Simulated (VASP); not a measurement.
Runs of VASP 6.6.1 on Be2C. The structure is that of space group Fm-3m (No. 225), or close to it. The cells are those of the table. 

```tsv
task	level	cell	k mesh	cutoff (eV)	smearing	tolerance level	purpose	passes	dipole correction	gap on the mesh (eV)	pressure (GPa)	relaxed volume (Å³/atom)
relaxation of cell and atoms	revPBE	relaxed from a = 3.082 Å, angles 60.0°, 3 atoms	7 × 7 × 7	600	gaussian 0.03 eV	standard	cell	2	-	1.37	0.0	6.88
relaxation of cell and atoms	revPBE	relaxed from a = 3.082 Å, angles 60.0°, 3 atoms	11 × 11 × 11	840	gaussian 0.03 eV	standard	cell	3	-	(c)	0.0	6.88
single point	PBEsol	a = 3.062 Å, angles 60.0°, 3 atoms	11 × 11 × 11	600	gaussian 0.02 eV	-	-	-	no	(b)	-2.1	-
single point	BLYP	a = 3.062 Å, angles 60.0°, 3 atoms	11 × 11 × 11	600	fermi-dirac 0.1 eV	-	-	-	no	1.70	1.9	-
single point	RPBE	a = 3.062 Å, angles 60.0°, 3 atoms	11 × 11 × 11	600	gaussian 0.05 eV	-	-	-	no	1.24	(a)	-
```

Alike in all rows: potentials or basis VASP PAW PBE potentials, release 64 (C, Be); no spin polarisation.

Question: Fill in the values left out.

Answer: (a) 4.1; (b) 1.16; (c) 1.23.

Caveats: the PAW data sets were made with another functional, which shifts forces and pressure a little; an odd mesh through Γ misses points on the zone boundary, where band edges can lie; the cell stands under pressure (at least some runs).

Wall time of the runs with 3 atoms in the input: PBEsol single point, 9.4 s; RPBE single point, 9.9 s; BLYP single point, 15 s; revPBE cell relaxation (2 runs), 16 to 62 s each. They ran on one MPI rank of AMD EPYC 7R13 (Zen 3) or Intel Xeon 6975P-C (Granite Rapids). Launch command: `mpirun -np 1 vasp_std > vasp.out`. The times give a sense of scale, and aren't a controlled comparison. The hosts were shared with other jobs, which can slow a run.
